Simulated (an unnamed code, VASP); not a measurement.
## CoO: VASP beside the unnamed code

```xyz
4
Lattice="3.1976 0.0000 0.0000 -1.5988 2.7692 0.0000 0.0000 0.0000 5.2287" Properties=species:S:1:pos:R:3 pbc="T T T"
Co    0.0000    0.0000    0.0182
Co    0.0000    1.8462    2.6319
O     0.0000    0.0000    1.9430
O     0.0000    1.8462    4.5571
```

Alike in both runs: task single point; functional PBE; k mesh 12 × 12 × 6; occupations gaussian, width 0.05 eV; collinear spin; Hubbard terms Co d U = 3.32 eV.

|  | VASP | unnamed code |
| --- | --- | --- |
| version | VASP 6.6.1 | unnamed code |
| potentials or method | VASP PAW PBE potentials, release 64 (Co_sv, O) | scalar-relativistic, plane waves, PAW |
| plane-wave cutoff (eV) | 700 | 500 |
| valence electrons in the cell | 46 | 46 |

The unnamed code gave:

| Item | Value |
| --- | --- |
| gap on the k mesh at the Fermi level (eV) | 1.13 |
| pressure (GPa) | 9.7 |
| traceless stress, the component that is largest in VASP (GPa) | 0.42 |
| rms of the force components (eV/Å) | 0.071 |
| net moment per atom (μB) | 0.00 |
| size of the moment on the site where the two differ most (μB) | 2.37 |

Problem. Which values does VASP return?

Solution. gap on the k mesh at the Fermi level (eV): 1.01; pressure (GPa): 8.3; traceless stress, the component that is largest in VASP (GPa): 0.38; rms of the force components (eV/Å): 0.071; net moment per atom (μB): 0.00; size of the moment on the site where the two differ most (μB): 2.54.

Site moments also hang on the region over which each program counts them. The programs project onto different local orbitals, so the same U acts differently, and such runs can settle in different states. Atom by atom the forces differ by 0.001 eV/Å (rms over components).

Run times:

- unnamed code: 177 s of wall time on 2 threads of an Arm Neoverse N1, started by `dft run input.yaml --threads 2 --pin off --max-ram 4096MiB --backend cpu --events-out ev --progress --plain --runs-dir out`.

Each time is that of a single run on a shared host, so it is rough. A run may also have computed things that aren't shown. The unnamed code was a development build.
